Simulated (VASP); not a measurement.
# Hf2Si (P1) in VASP: notebook

Hf2Si is run at these levels: PBEsol; tasks: single point.

All numbers are computed with VASP 6.6.1; they aren't measurements. Logs are shortened: lines on timing, memory, paths and dates and some standing lists are left out, and cuts for length are marked.

## Step 1: The cell of the first run

The typed cell holds 6 atoms: a = 5.286 Å, b = 5.348 Å, c = 5.298 Å, α = 104.76°, β = 103.62°, γ = 121.11°.

## Step 2: Single point, PBEsol

INCAR

```
PREC     = Accurate       # precision mode
ENCUT    = 520            # plane-wave cutoff, eV
EDIFF    = 1E-6           # SCF threshold, eV
ISMEAR   = 0              # smearing method
SIGMA    = 0.1            # smearing width, eV
LREAL    = F              # projectors in reciprocal space
LASPH    = T              # aspherical terms in the spheres
NELM     = 80             # most SCF steps
ALGO     = Normal         # electronic algorithm
ISIF     = 2              # what is computed and relaxed
LWAVE    = F              # write WAVECAR
LCHARG   = T              # write CHGCAR
GGA      = PS             # functional
LELF     = T              # ELF
LVHAR    = T            
NBANDS   = 33             # bands
```

KPOINTS

```
regular mesh
0
Gamma
  1 1 1
```

POSCAR

```
Hf2Si
1.0
   -3.2558375624      3.2671089426      2.5817996185
    3.2696721442     -3.3036578502      2.6456923626
    3.2288684760      3.2766887639     -2.6281483337
Hf Si
4 2
Direct
    0.8375838124      0.6477639333      0.5011960718
    0.3444512279      0.8354640466      0.1810520348
    0.1611596586      0.3447014338      0.4963448871
    0.6450144328      0.1585558437      0.8048570565
    0.7609973863      0.7628270325      0.0135526970
    0.2570214359      0.2521287571     -0.0085572422
```

Potentials or basis: VASP PAW PBE potentials, release 64 (Hf_pv, Si).

Started as:

```
cat potpaw_PBE.64/Hf_pv/POTCAR potpaw_PBE.64/Si/POTCAR > POTCAR
mpirun -np 1 vasp_gam > vasp.out
```

OUTCAR:

```text
PREC = Accurate
   ENCUT = 520
   EDIFF = 1E-6
   ISMEAR = 0
   LREAL = F
   LASPH = T
   NELM = 80
   ISIF = 2
   GGA = PS

 ion  position               nearest neighbor table
   1  0.838  0.648  0.501-   6 2.77   6 2.78   5 2.79   5 2.80   3 2.90   3 3.06   3 3.21   4 3.26
                             4 3.28   2 3.32   2 3.36   2 3.46   4 3.47   2 3.49   4 3.53
   2  0.344  0.835  0.181-   5 2.72   6 2.77   5 2.78   6 2.86   4 2.87   4 3.13   4 3.15   3 3.31
                             3 3.31   1 3.32   1 3.36   3 3.44   1 3.46   1 3.49   3 3.51
   3  0.161  0.345  0.496-   5 2.70   6 2.77   6 2.81   5 2.83   1 2.90   1 3.06   1 3.21   2 3.31
                             2 3.31   4 3.33   4 3.35   4 3.42   2 3.44   2 3.51   4 3.53
   4  0.645  0.159  0.805-   6 2.68   5 2.80   2 2.87   6 2.87   5 2.88   2 3.13   2 3.15   1 3.26
                             1 3.28   3 3.33   3 3.35   3 3.42   1 3.47   3 3.53   1 3.53
   5  0.761  0.763  0.014-   6 2.60   6 2.64   3 2.70   2 2.72   2 2.78   1 2.79   1 2.80   4 2.80
                             3 2.83   4 2.88
   6  0.257  0.252  0.991-   5 2.60   5 2.64   4 2.68   2 2.77   1 2.77   3 2.77   1 2.78   3 2.81
                             2 2.86   4 2.87

  LATTYP: Found a triclinic cell.
 ALAT       =     6.4986202626
 B/A-ratio  =     1.4250319686
 C/A-ratio  =     0.8109021929
 COS(alpha) =     0.0007410821
 COS(beta)  =     0.6141158446
 COS(gamma) =     0.7075967541

  Lattice vectors:

 A1 = (  -6.4985406202,   0.0269690863,  -0.0175440289)
 A2 = (  -6.5255097066,   6.5707667928,  -0.0638927441)
 A3 = (  -3.2427030578,  -3.2401398563,  -2.5993436474)

Analysis of symmetry for initial positions (statically):
=====================================================================
 Subroutine PRICEL returns:
 Original cell was already a primitive cell.

 Routine SETGRP: Setting up the symmetry group for a
 triclinic supercell.

 Subroutine GETGRP returns: Found  1 space group operations
 (whereof  1 operations were pure point group operations)
 out of a pool of  2 trial point group operations.

The static configuration has the point symmetry C_1 .

Analysis of symmetry for dynamics (positions and initial velocities):
=====================================================================
 Subroutine PRICEL returns:
 Original cell was already a primitive cell.

 Routine SETGRP: Setting up the symmetry group for a
 triclinic supercell.

 Subroutine GETGRP returns: Found  1 space group operations
 (whereof  1 operations were pure point group operations)
 out of a pool of  2 trial point group operations.

The dynamic configuration has the point symmetry C_1 .

 Subroutine INISYM returns: Found  1 space group operations
 (whereof  1 operations are pure point group operations),
 and found     1 'primitive' translations

----------------------------------------------------------------------------------------

                                     Primitive cell

  volume of cell :     111.1417

  direct lattice vectors                    reciprocal lattice vectors
    -3.255837562  3.267108943  2.581799618     0.000120499  0.154179512  0.192373978
     3.269672144 -3.303657850  2.645692363     0.153373556  0.001984247  0.190904293
     3.228868476  3.276688764 -2.628148334     0.154515764  0.153457972  0.000664001

  length of vectors
     5.285846039  5.348326766  5.298060452     0.246534143  0.244891474  0.217772614

  position of ions in fractional coordinates (direct lattice)
     0.837583812  0.647763933  0.501196072
     0.344451228  0.835464047  0.181052035
     0.161159659  0.344701434  0.496344887
     0.645014433  0.158555844  0.804857056
     0.760997386  0.762827032  0.013552697
     0.257021436  0.252128757  0.991442758

  ion indices of the primitive-cell ions
   primitive index   ion index
                 1           1
                 2           2
                 3           3
                 4           4
                 5           5
                 6           6

----------------------------------------------------------------------------------------

 KPOINTS: regular mesh

Automatic generation of k-mesh.
 Grid dimensions read from file:
 generate k-points for:    1    1    1

 Generating k-lattice:

  Cartesian coordinates                     Fractional coordinates (reciprocal lattice)
     0.000120499  0.154179512  0.192373978     1.000000000  0.000000000 -0.000000000
     0.153373556  0.001984247  0.190904293     0.000000000  1.000000000  0.000000000
     0.154515764  0.153457972  0.000664001    -0.000000000  0.000000000  1.000000000

  Length of vectors
     0.246534143  0.244891474  0.217772614

  Shift w.r.t. Gamma in fractional coordinates (k-lattice)
     0.000000000  0.000000000  0.000000000

 Subroutine IBZKPT returns following result:
 ===========================================

 Found      1 irreducible k-points:

 Following reciprocal coordinates:
            Coordinates               Weight
  0.000000  0.000000  0.000000      1.000000
   k-points           NKPTS =      1   k-points in BZ     NKDIM =      1   number of bands    NBANDS=     33
   number of dos      NEDOS =    301   number of ions     NIONS =      6
   total plane-waves  NPLWV =  64000
   dimension x,y,z NGX =    40 NGY =   40 NGZ =   40
   dimension x,y,z NGXF=    80 NGYF=   80 NGZF=   80
   ions per type =               4   2
   NGX,Y,Z   is equivalent  to a cutoff of  12.58, 12.43, 12.55 a.u.
   NGXF,Y,Z  is equivalent  to a cutoff of  25.16, 24.87, 25.10 a.u.
 SYSTEM =  unknown system
   PREC   = accura    normal or accurate (medium, high low for compatibility)
   ISTART =      0    job   : 0-new  1-cont  2-samecut
   ICHARG =      2    charge: 1-file 2-atom 10-const
   ISPIN  =      1    spin polarized calculation?
   LNONCOLLINEAR =      F non collinear calculations
   LSORBIT =      F    spin-orbit coupling
   LASPH  =      T    aspherical Exc in radial PAW
   ENCUT  =  520.0 eV  38.22 Ry    6.18 a.u.   9.83  9.94  9.85*2*pi/ulx,y,z
   NELM   =     80;   NELMIN=  2; NELMDL= -5     # of ELM steps
   EDIFF  = 0.1E-05   stopping-criterion for ELM
   LREAL  =      F    real-space projection
   EDIFFG = 0.1E-04   stopping-criterion for IOM
   NSW    =      0    number of steps for IOM
   IBRION =     -1    ionic relax: 0-MD 1-quasi-New 2-CG
   NFREE  =      0    steps in history (QN), initial steepest desc. (CG)
   ISIF   =      2    stress and relaxation
   ISYM   =      2    0-nonsym 1-usesym 2-fastsym
   POTIM  = 0.5000    time-step for ionic-motion
   TEBEG  =    0.0;   TEEND  =   0.0 temperature during run
   PSTRESS=    0.0 pullay stress
   NELECT =      48.0000    total number of electrons
   NUPDOWN=      -1.0000    fix difference up-down
   EMIN   =  10.00;   EMAX   =-10.00  energy-range for DOS
   EFERMI =   0.00;   METHOD = LEGACY
   ISMEAR =     0;   SIGMA  =   0.10  broadening in eV -4-tet -1-fermi 0-gaus
   EFERMI_NEDOS =   21; number of points for ismear=-14 and -15
   IALGO  =     38    algorithm
   IMIX   =      4    mixing-type and parameters
     AMIX     =   0.40;   BMIX     =  1.00
     AMIX_MAG =   1.60;   BMIX_MAG =  1.00
  volume/ion in A,a.u.               =      18.52       125.00
  Fermi-wavevector in a.u.,A,eV,Ry     =   1.237455  2.338452 20.834544  1.531296
  Thomas-Fermi vector in A             =   2.372022
   LORBIT       =      0    0 simple, 1 ext, 2 COOP (PROOUT), +10 PAW based schemes
   GGA     = PS    functional components
   LHFCALC =     F    Hartree Fock is set to
   AEXX    =    0.0000 exact exchange contribution
   IVDW    =     0    specifies the selected vdW correction
   LEPSILON=     F    determine dielectric tensor
   LRPA    =     F    only Hartree local field effects (RPA)
 non-spin polarized calculation
 Gauss-broadening in eV      SIGMA  =   0.10
  energy-cutoff  :      520.00
  volume of cell :      111.14
 maximum number of plane-waves:      1480
 NGX is ok and might be reduce to    40
   NGX = 19   NGY = 19   NGZ = 19

 number of electron      48.0000001 magnetization

 Free energy of the ion-electron system (eV)
  ---------------------------------------------------
  ext. energy  EPLUGINS =         0.00000000
  ---------------------------------------------------
  free energy    TOTEN  =       -59.06497318 eV

  energy without entropy =      -59.06497318  energy(sigma->0) =      -59.06497318

 E-fermi :   5.6629     XC(G=0): -11.6425

 val. band max:        5.1895830965   @ k =   0.0000   0.0000   0.0000
 cond. band min:       7.4790026353   @ k =   0.0000   0.0000   0.0000
 fundamental gap:      2.2894195388
 Fermi energy:         5.6628653492

 k-point     1 :       0.0000    0.0000    0.0000
  band No.  band energies     occupation
      1     -24.6644      2.00000
      2     -24.6080      2.00000
      3     -24.4552      2.00000
      4     -24.4214      2.00000
      5     -24.3255      2.00000
      6     -24.3186      2.00000
[... 25 lines left out ...]
     32       9.3966      0.00000
     33      10.1720      0.00000

------------------------ aborting loop because EDIFF is reached ----------------------------------------

  FORCE on cell =-STRESS in cart. coord.  units (eV):
  Direction    XX          YY          ZZ          XY          YZ          ZX
  --------------------------------------------------------------------------------------
  -------------------------------------------------------------------------------------
  Total       -1.1983439     -3.9532336     -1.7662208      0.5478031      2.3486973     -1.3087392
  in kB      -17.2748755    -56.9883326    -25.4611770      7.8969240     33.8579384    -18.8662938
  external PRESSURE =     -33.2414617 kB  Pullay stress =       0.0000000 kB

 VOLUME and BASIS-vectors are now :
 -----------------------------------------------------------------------------
  energy-cutoff  :      520.00
  volume of cell :      111.14
      direct lattice vectors                 reciprocal lattice vectors
    -3.255837562  3.267108943  2.581799618     0.000120499  0.154179512  0.192373978
     3.269672144 -3.303657850  2.645692363     0.153373556  0.001984247  0.190904293
     3.228868476  3.276688764 -2.628148334     0.154515764  0.153457972  0.000664001

 POSITION                                       TOTAL-FORCE (eV/Angst)
 -----------------------------------------------------------------------------------
      1.00924      2.23875      2.55904        -1.328908      1.001590      0.559232
      2.19481     -1.04148      2.62385         1.639665      0.869138      0.037573
      2.20498      1.01412      0.02359         1.629952     -1.198041     -0.104305
      1.01714      4.22078     -0.03050        -1.636761     -0.101266      0.202630
      0.06027      0.01055      3.94733        -0.834014     -0.507110     -0.080087
      3.18880      3.25542     -1.27503         0.530067     -0.064313     -0.615042
 -----------------------------------------------------------------------------------
    total drift:                                0.000609     -0.000174     -0.000045

  FREE ENERGIE OF THE ION-ELECTRON SYSTEM (eV)
  ---------------------------------------------------
  free  energy   TOTEN  =       -59.0649731771 eV

  energy  without entropy=      -59.0649731771  energy(sigma->0) =      -59.06497318
```

Run time: 7.1 s. Hardware: 1 thread of Intel Xeon 6975P-C (Granite Rapids), shared host; peak memory 0.22 GiB.

Results:

```
Free energy   : -59.0650 eV
Pressure      : -3.3 GPa
Largest force : 2.026 eV/Å
```

Forces on the atoms (eV/Å):
```
Hf  -1.329  1.002  0.559
Hf   1.640  0.869  0.038
Hf   1.630 -1.198 -0.104
Hf  -1.637 -0.101  0.203
Si  -0.834 -0.507 -0.080
Si   0.530 -0.064 -0.615
```

Levels at points of the mesh, in eV from the Fermi level:
| k point | band 21 | band 22 | band 23 | band 24 | band 25 | band 26 | band 27 | band 28 |
| --- | --- | --- | --- | --- | --- | --- | --- | --- |
| (0.00, 0.00, 0.00) | -1.06 | -1.01 | -0.96 | -0.47 | 1.82 | 2.04 | 2.38 | 2.66 |

Caveat: the k points lie up to 1.53 Å⁻¹ apart, too coarse for converged energies, forces and pressures; the PAW data sets were made with another functional, which shifts forces and pressure a little; spin-orbit coupling is left out, which moves the levels of the heavy elements.

(Continued in part 2 of 2.)
